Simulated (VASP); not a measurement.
# Fe (Fd-3m) in VASP: further runs, part 2 of 3

VASP 6.6.1.

### Step 3. Single point, LDA (volume scaled by 0.88)

File INCAR:

```
PREC = Accurate
ENCUT = 520
EDIFF = 1E-6
ISMEAR = -1
SIGMA = 0.1
LREAL = F
LASPH = T
NELM = 100
ALGO = Normal
ISIF = 2
LWAVE = F
LCHARG = T
LELF = T
LVHAR = T
NBANDS = 15
```

File KPOINTS:

```
regular mesh
0
Gamma
  13 13 13
```

File POSCAR:

```
Fe
1.0
    0.0000000000      2.2788839193      2.2788839193
    2.2788839193      0.0000000000      2.2788839193
    2.2788839193      2.2788839193      0.0000000000
Fe
2
Direct
    0.1250000000      0.1250000000      0.1250000000
    0.8750000000      0.8750000000      0.8750000000
```

Potentials or basis: VASP PAW LDA potentials, release 64 (Fe).

The run is started by

```bash
$ cat potpaw_LDA.64/Fe/POTCAR > POTCAR
$ mpirun -np 1 vasp_std > vasp.out
```

OUTCAR:

```text
PREC = Accurate
   ENCUT = 520
   EDIFF = 1E-6
   ISMEAR = -1
   LREAL = F
   LASPH = T
   NELM = 100
   ISIF = 2

 ion  position               nearest neighbor table
   1  0.125  0.125  0.125-   2 1.97   2 1.97   2 1.97   2 1.97
   2  0.875  0.875  0.875-   1 1.97   1 1.97   1 1.97   1 1.97

  LATTYP: Found a face centered cubic cell.
 ALAT       =     4.5577678386

  Lattice vectors:

 A1 = (   0.0000000000,   2.2788839193,   2.2788839193)
 A2 = (   2.2788839193,   0.0000000000,   2.2788839193)
 A3 = (   2.2788839193,   2.2788839193,   0.0000000000)

Analysis of symmetry for initial positions (statically):
=====================================================================
 Subroutine PRICEL returns:
 Original cell was already a primitive cell.

 Routine SETGRP: Setting up the symmetry group for a
 face centered cubic supercell.

 Subroutine GETGRP returns: Found 48 space group operations
 (whereof 12 operations were pure point group operations)
 out of a pool of 48 trial point group operations.

The static configuration has the point symmetry D_3d.
 The point group associated with its full space group is O_h .

Analysis of symmetry for dynamics (positions and initial velocities):
=====================================================================
 Subroutine PRICEL returns:
 Original cell was already a primitive cell.

 Routine SETGRP: Setting up the symmetry group for a
 face centered cubic supercell.

 Subroutine GETGRP returns: Found 48 space group operations
 (whereof 12 operations were pure point group operations)
 out of a pool of 48 trial point group operations.

The dynamic configuration has the point symmetry D_3d.
 The point group associated with its full space group is O_h .

 Subroutine INISYM returns: Found 48 space group operations
 (whereof 12 operations are pure point group operations),
 and found     1 'primitive' translations

----------------------------------------------------------------------------------------

                                     Primitive cell

  volume of cell :      23.6699

  direct lattice vectors                    reciprocal lattice vectors
     0.000000000  2.278883919  2.278883919    -0.219405647  0.219405647  0.219405647
     2.278883919  0.000000000  2.278883919     0.219405647 -0.219405647  0.219405647
     2.278883919  2.278883919  0.000000000     0.219405647  0.219405647 -0.219405647

  length of vectors
     3.222828546  3.222828546  3.222828546     0.380021728  0.380021728  0.380021728

  position of ions in fractional coordinates (direct lattice)
     0.125000000  0.125000000  0.125000000
     0.875000000  0.875000000  0.875000000

  ion indices of the primitive-cell ions
   primitive index   ion index
                 1           1
                 2           2

----------------------------------------------------------------------------------------

 KPOINTS: regular mesh

Automatic generation of k-mesh.
 Grid dimensions read from file:
 generate k-points for:   13   13   13

 Generating k-lattice:

  Cartesian coordinates                     Fractional coordinates (reciprocal lattice)
    -0.016877357  0.016877357  0.016877357     0.076923077  0.000000000  0.000000000
     0.016877357 -0.016877357  0.016877357     0.000000000  0.076923077  0.000000000
     0.016877357  0.016877357 -0.016877357     0.000000000  0.000000000  0.076923077

  Length of vectors
     0.029232441  0.029232441  0.029232441

  Shift w.r.t. Gamma in fractional coordinates (k-lattice)
     0.000000000  0.000000000  0.000000000

 Subroutine IBZKPT returns following result:
 ===========================================

 Found     84 irreducible k-points:

 Following reciprocal coordinates:
            Coordinates               Weight
  0.000000  0.000000  0.000000      1.000000
  0.076923  0.000000  0.000000      8.000000
  0.153846  0.000000  0.000000      8.000000
  0.230769  0.000000  0.000000      8.000000
  0.307692  0.000000  0.000000      8.000000
  0.384615  0.000000  0.000000      8.000000
[... 16 lines left out ...]
  0.384615  0.153846  0.000000     24.000000
  0.461538  0.153846  0.000000     24.000000
 [... further k-points ...]
   k-points           NKPTS =     84   k-points in BZ     NKDIM =     84   number of bands    NBANDS=     15
   number of dos      NEDOS =    301   number of ions     NIONS =      2
   total plane-waves  NPLWV =  13824
   dimension x,y,z NGX =    24 NGY =   24 NGZ =   24
   dimension x,y,z NGXF=    48 NGYF=   48 NGZF=   48
   ions per type =               2
   NGX,Y,Z   is equivalent  to a cutoff of  12.38, 12.38, 12.38 a.u.
   NGXF,Y,Z  is equivalent  to a cutoff of  24.76, 24.76, 24.76 a.u.
 SYSTEM =  unknown system
   PREC   = accura    normal or accurate (medium, high low for compatibility)
   ISTART =      0    job   : 0-new  1-cont  2-samecut
   ICHARG =      2    charge: 1-file 2-atom 10-const
   ISPIN  =      1    spin polarized calculation?
   LNONCOLLINEAR =      F non collinear calculations
   LSORBIT =      F    spin-orbit coupling
   LASPH  =      T    aspherical Exc in radial PAW
   ENCUT  =  520.0 eV  38.22 Ry    6.18 a.u.   5.99  5.99  5.99*2*pi/ulx,y,z
   NELM   =    100;   NELMIN=  2; NELMDL= -5     # of ELM steps
   EDIFF  = 0.1E-05   stopping-criterion for ELM
   LREAL  =      F    real-space projection
   EDIFFG = 0.1E-04   stopping-criterion for IOM
   NSW    =      0    number of steps for IOM
   IBRION =     -1    ionic relax: 0-MD 1-quasi-New 2-CG
   NFREE  =      0    steps in history (QN), initial steepest desc. (CG)
   ISIF   =      2    stress and relaxation
   ISYM   =      2    0-nonsym 1-usesym 2-fastsym
   POTIM  = 0.5000    time-step for ionic-motion
   TEBEG  =    0.0;   TEEND  =   0.0 temperature during run
   PSTRESS=    0.0 pullay stress
   NELECT =      16.0000    total number of electrons
   NUPDOWN=      -1.0000    fix difference up-down
   EMIN   =  10.00;   EMAX   =-10.00  energy-range for DOS
   EFERMI =   0.00;   METHOD = LEGACY
   ISMEAR =    -1;   SIGMA  =   0.10  broadening in eV -4-tet -1-fermi 0-gaus
   EFERMI_NEDOS =   21; number of points for ismear=-14 and -15
   IALGO  =     38    algorithm
   IMIX   =      4    mixing-type and parameters
     AMIX     =   0.40;   BMIX     =  1.00
     AMIX_MAG =   1.60;   BMIX_MAG =  1.00
  volume/ion in A,a.u.               =      11.83        79.87
  Fermi-wavevector in a.u.,A,eV,Ry     =   1.436755  2.715073 28.086017  2.064264
  Thomas-Fermi vector in A             =   2.555908
   LORBIT       =      0    0 simple, 1 ext, 2 COOP (PROOUT), +10 PAW based schemes
   GGA     = CA    functional components
   LHFCALC =     F    Hartree Fock is set to
   AEXX    =    0.0000 exact exchange contribution
   IVDW    =     0    specifies the selected vdW correction
   LEPSILON=     F    determine dielectric tensor
   LRPA    =     F    only Hartree local field effects (RPA)
 non-spin polarized calculation
  energy-cutoff  :      520.00
  volume of cell :       23.67
 maximum number of plane-waves:       650
   NGX = 11   NGY = 11   NGZ = 11

 number of electron      16.0000012 magnetization

 Free energy of the ion-electron system (eV)
  ---------------------------------------------------
  ext. energy  EPLUGINS =         0.00000000
  ---------------------------------------------------
  free energy    TOTEN  =       -16.09602101 eV

  energy without entropy =      -16.03174047  energy(sigma->0) =      -16.06388074

 E-fermi :   5.3099     XC(G=0): -12.8625

 val. band max:        5.3066126741   @ k =   0.2308   0.2308   0.0000
 cond. band min:       5.3264491204   @ k =   0.3846   0.0000   0.0000
 fundamental gap:      0.0198364464
 Fermi energy:         5.3099070485

 k-point     1 :       0.0000    0.0000    0.0000
  band No.  band energies     occupation
      1      -2.3082      2.00000
      2       1.6596      2.00000
      3       1.6596      2.00000
      4       2.2656      2.00000
      5       2.2656      2.00000
      6       2.2656      2.00000
      7       4.7882      1.98921
      8       4.7882      1.98921
      9       4.7882      1.98921
     10       6.9791      0.00000
     11       6.9791      0.00000
     12      21.6298      0.00000
     13      21.6298      0.00000
     14      21.6298      0.00000
     15      22.0825      0.00000
[... 397 lines left out ...]
 k-point    24 :       0.4615    0.1538    0.0000
  band No.  band energies     occupation
      1       0.8058      2.00000
      2       1.0693      2.00000
      3       2.0540      2.00000
      4       2.3866      2.00000
      5       2.4426      2.00000
      6       3.0806      2.00000
      7       3.8536      2.00000
      8       5.4153      0.51682
      9       5.5050      0.24889
     10       6.5095      0.00001
     11       6.9995      0.00000
     12       9.4771      0.00000
     13      15.6915      0.00000
     14      15.7832      0.00000
     15      18.7777      0.00000

 [... further k-points ...]
[... 5 lines left out ...]
  --------------------------------------------------------------------------------------
  -------------------------------------------------------------------------------------
  Total        4.0219006      4.0219006      4.0219006      0.0000000      0.0000000      0.0000000
  in kB      272.2358428    272.2358428    272.2358428      0.0000000      0.0000000      0.0000000
  external PRESSURE =     272.2358428 kB  Pullay stress =       0.0000000 kB

 VOLUME and BASIS-vectors are now :
 -----------------------------------------------------------------------------
  energy-cutoff  :      520.00
  volume of cell :       23.67
      direct lattice vectors                 reciprocal lattice vectors
     0.000000000  2.278883919  2.278883919    -0.219405647  0.219405647  0.219405647
     2.278883919  0.000000000  2.278883919     0.219405647 -0.219405647  0.219405647
     2.278883919  2.278883919  0.000000000     0.219405647  0.219405647 -0.219405647

 POSITION                                       TOTAL-FORCE (eV/Angst)
 -----------------------------------------------------------------------------------
      0.56972      0.56972      0.56972         0.000000     -0.000000     -0.000000
      3.98805      3.98805      3.98805        -0.000000      0.000000      0.000000
 -----------------------------------------------------------------------------------
    total drift:                                0.000000      0.000000      0.000000

  FREE ENERGIE OF THE ION-ELECTRON SYSTEM (eV)
  ---------------------------------------------------
  free  energy   TOTEN  =       -16.0960210122 eV

  energy  without entropy=      -16.0317404714  energy(sigma->0) =      -16.06388074
```

stdout:

```text
POSCAR found type information on POSCAR Fe
 POSCAR found :  1 types and       2 ions
 scaLAPACK will be used
 LDA part: xc-table for (Slater(with rela. corr.)+CA(PZ))
 , standard interpolation
 POSCAR, INCAR and KPOINTS ok, starting setup
 FFT: planning ... GRIDC
 FFT: planning ... GRID_SOFT
 FFT: planning ... GRID
 WAVECAR not read
 entering main loop
```

Wall time 7.6 s (1 thread of Intel Xeon 6975P-C (Granite Rapids), shared host); peak memory 0.14 GiB.

What came out:

```
Free energy            : -16.0960 eV
Pressure               : 27.2 GPa
Band gap on the k mesh : zero (band 8 reaches 5.78 eV, above the bottom of band 9 at 4.76 eV)
```

Levels at points of the mesh, in eV from the Fermi level:
```
           k point  band 5  band 6  band 7  band 8  band 9  band 10  band 11  band 12
(0.00, 0.00, 0.00)   -3.04   -3.04   -0.52   -0.52   -0.52     1.67     1.67    16.32
```

Caveat: the run has no spin polarisation. Spin polarisation is off, so any magnetic state and its effect on volume and gap are missing.

(Continued in part 3 of 3.)
